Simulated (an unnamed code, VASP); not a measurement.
# Two plane-wave programs on Ga

Contents of INCAR:

```
SYSTEM = Ga
  PREC = Accurate
  ENCUT = 600
  EDIFF = 1E-6
  ISMEAR = 0
  SIGMA = 0.1
  LREAL = .FALSE.
  LASPH = .TRUE.
  NELM = 80
  ALGO = Fast
  ISIF = 3
  LWAVE = .FALSE.
  LCHARG = .FALSE.
  GGA = PS
  IBRION = 2
  NSW = 90
  EDIFFG = -0.04
```

Contents of KPOINTS:

```
Automatic mesh
0
G
  6 6 6
  0 0 0
```

The input POSCAR:

```
Ga
1.0
    1.5863967571      0.9159065947      7.6669559847
   -1.5863967571      0.9159065947      7.6669559847
    0.0000000000     -1.8318131896      7.6669559847
Ga
3
Direct
    0.0000000000      0.0000000000      0.0000000000
    0.2222200000      0.2222200000      0.2222200000
    0.7777800000      0.7777800000      0.7777800000
```

Input for the unnamed code:

```yaml
crystal:
  lattice:
    - [1.5863967571, 0.9159065947, 7.6669559847]
    - [-1.5863967571, 0.9159065947, 7.6669559847]
    - [0.0, -1.8318131896, 7.6669559847]
  atoms:
    - { symbol: Ga, position: [0.0, 0.0, 0.0] }
    - { symbol: Ga, position: [0.22222, 0.22222, 0.22222] }
    - { symbol: Ga, position: [0.77778, 0.77778, 0.77778] }
basis:
  ecutwfc: 420
kpoints:
  mp_grid: { grid: [6, 6, 6] }
hamiltonian:
  xc: pbesol
scf:
  occupations: { method: gaussian, width: 0.1 }
  lower_state_search: "off"
output:
  forces: true
  stress: true
  eigenvalues: true
relax:
  adjacent_minimum: "off"
  f_tol: 0.04
  max_steps: 70
  cell: { stress_tol: 0.4 }
```

Alike in both runs: task relaxation of cell and atoms; functional PBEsol; k mesh 6 × 6 × 6; occupations gaussian, width 0.1 eV; no spin polarisation.

```csv
,VASP,unnamed code
version,VASP 6.6.1,unnamed code
potentials or method,"VASP PAW PBE potentials, release 64 (Ga_d), cutoff 600 eV","scalar-relativistic, plane waves, PAW"
valence electrons in the cell,39,39
```

|  | VASP | unnamed code | unnamed code less VASP |
| --- | --- | --- | --- |
| gap on the k mesh at the Fermi level, each at its own relaxed structure (eV) | none | none | - |
| relaxed volume (Å³/atom) | 17.65 | 17.63 | -0.016 |
| relaxed cell length with the largest relative difference (Å) | 7.260 | 7.270 | +0.0099 |

VASP's potentials were made for PBE, not for PBEsol. A gap of «none» marks a metal or a gap that the smearing closes.

The k mesh is coarse, so the values compare programs but aren't converged. Noted on VASP's run: the volume moved by over 15 %.
